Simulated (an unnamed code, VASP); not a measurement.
Two plane-wave programs on InGaAs

```xyz
3
Lattice="4.3354 0.0000 0.0000 -2.1677 3.7545 0.0000 0.0000 0.0000 17.6695" Properties=species:S:1:pos:R:3 pbc="T T T"
In    0.0000    2.5030    4.6695
As    2.1677    1.2515    4.0000
Ga    2.1677    1.2515    7.8595
```

Alike in both runs: task single point; functional PBE; dispersion D3(BJ); k mesh 6 × 6 × 1; occupations gaussian, width 0.05 eV; collinear spin.

|  | VASP | unnamed code |
| --- | --- | --- |
| version | VASP 6.6.1 | unnamed code |
| potentials or method | VASP PAW PBE potentials, release 64 (In_d, As, Ga_d), cutoff 400 eV | scalar-relativistic, plane waves, PAW |
| valence electrons in the cell | 31 | 41 |

```tsv
	VASP	unnamed code	unnamed code less VASP
gap on the k mesh at the Fermi level (eV)	none	none	-
rms of the force components (eV/Å)	0.321	0.321	-0.0001
net moment per atom (μB)	0.00	0.00	0.000
work function, face that differs most (eV)	3.09	3.09	+0.001
```

Atom by atom the forces differ by 0.001 eV/Å (rms over components). A gap of «none» marks a metal or a gap that the smearing closes. VASP's potentials hold 31 valence electrons a cell and the unnamed code's 41, so a difference there can come from the potentials and not from the codes. The unnamed code's warnings: seeded moment not kept, stability check not made.

How long it took:

- unnamed code: 19 s of wall time on 1 thread of an Arm Neoverse V2, started by `dft run input.yaml --threads 1 --pin off --max-ram 3072MiB --backend cpu --events-out ev --progress --plain --runs-dir out`.

Each time is that of a single run on a host shared with other jobs, which can slow it. A run may also have computed things that aren't shown. The unnamed code was a development build.
